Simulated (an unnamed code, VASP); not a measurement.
## LaBr in VASP and in the unnamed code

The input INCAR:

```
SYSTEM = LaBr
ALGO     = Normal         ! electronic algorithm
EDIFF    = 1E-6           ! SCF threshold, eV
ENCUT    = 520            ! plane-wave cutoff, eV
GGA      = CA             ! functional
ISIF     = 2              ! what is computed and relaxed
ISMEAR   = -1             ! smearing method
LASPH    = .TRUE.         ! aspherical terms in the spheres
LCHARG   = .TRUE.         ! write CHGCAR
LELF     = .TRUE.         ! ELF
LREAL    = .FALSE.        ! projectors in reciprocal space
LVHAR    = .TRUE.       
LWAVE    = .FALSE.        ! write WAVECAR
NBANDS   = 26             ! bands
NELM     = 100            ! most SCF steps
PREC     = Accurate       ! precision mode
SIGMA    = 0.05           ! smearing width, eV
```

The input KPOINTS:

```
k-points
0
G
  8 8 8
  0 0 0
```

Contents of POSCAR:

```
LaBr
1.0
    2.0660449270      1.1928315948     10.6345596304
   -2.0660449270      1.1928315948     10.6345596304
    0.0000000000     -2.3856631895     10.6345596304
La Br
2 2
Direct
    0.8801070000      0.8801070000      0.8801070000
    0.1198930000      0.1198930000      0.1198930000
    0.6074260000      0.6074260000      0.6074260000
    0.3925740000      0.3925740000      0.3925740000
```

Input for the unnamed code:

```yaml
crystal:
  lattice:
    - [2.066044927, 1.1928315948, 10.6345596304]
    - [-2.066044927, 1.1928315948, 10.6345596304]
    - [0.0, -2.3856631895, 10.6345596304]
  atoms:
    - { symbol: La, position: [0.880107, 0.880107, 0.880107] }
    - { symbol: La, position: [0.119893, 0.119893, 0.119893] }
    - { symbol: Br, position: [0.607426, 0.607426, 0.607426] }
    - { symbol: Br, position: [0.392574, 0.392574, 0.392574] }
kpoints:
  mp_grid: { grid: [8, 8, 8] }
scf:
  occupations: { method: fermi_dirac, width: 0.05 }
  lower_state_search: "off"
hamiltonian:
  xc: lda
  pseudopotentials: { kind: paw }
output:
  forces: true
  stress: true
  eigenvalues: true
```

Alike in both runs: task single point; functional LDA; k mesh 8 × 8 × 8; occupations fermi-dirac, width 0.05 eV; no spin polarisation.

```csv
,VASP,unnamed code
version,VASP 6.6.1,unnamed code
potentials or method,"VASP PAW LDA potentials, release 64 (La, Br)","PAW with the unnamed code's default frozen-core files, scalar-relativistic"
plane-wave cutoff (eV),520,420
valence electrons in the cell,36,36
```

VASP gave:

```
pressure (GPa)                                                : -2.9
traceless stress, the component that is largest in VASP (GPa) : 0.21
rms of the force components (eV/Å)                            : 0.149
```

Question: Estimate the unnamed code's values.

Answer: Pressure (GPa): -2.9; traceless stress, the component that is largest in VASP (GPa): 0.24; rms of the force components (eV/Å): 0.149.

LDA's correlation is that of Perdew and Zunger in VASP and of Perdew and Wang (1992) in the unnamed code. Atom by atom the forces differ by 0.003 eV/Å (rms over components).

Spin-orbit coupling is off throughout.

How long it took:

- unnamed code: 9.5 s of wall time on 2 threads of an Arm Neoverse V1, started by `dft run input.yaml --threads 2 --pin off --max-ram 6144MiB --backend cpu --events-out ev --progress --plain --runs-dir out`.

Each run was timed once on a host shared with other jobs, which can slow it. A time includes anything else that the run computed. The unnamed code was a development build.
